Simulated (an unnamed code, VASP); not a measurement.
**Ba: VASP beside the unnamed code**

```
CELL_PARAMETERS angstrom
3.95010 0.00000 0.00000
0.00000 3.95010 0.00000
0.00000 0.00000 3.94469
ATOMIC_POSITIONS crystal
Ba 0.00000 0.00000 0.00000
```

Alike in both runs: functional PBE; k mesh 14 × 14 × 14; occupations gaussian, width 0.1 eV; no spin polarisation.

The unnamed code relaxed the structure, and its values are those at the end. VASP's run is a single point on that final structure, the one shown.

|  | VASP | unnamed code |
| --- | --- | --- |
| version | VASP 6.6.1 | unnamed code |
| potentials or method | VASP PAW PBE potentials, release 64 (Ba_sv) | scalar-relativistic, plane waves, PAW |
| plane-wave cutoff (eV) | 520 | 420 |
| valence electrons in the cell | 10 | 10 |

VASP gave:

| Item | Value |
| --- | --- |
| gap on the k mesh at the Fermi level (eV) | none |
| pressure (GPa) | 0.1 |

Task: Which values does the unnamed code return?

Result: gap on the k mesh at the Fermi level (eV): none; pressure (GPa): 0.0.

A gap of «none» marks a metal or a gap that the smearing closes.

Spin-orbit coupling is off throughout.
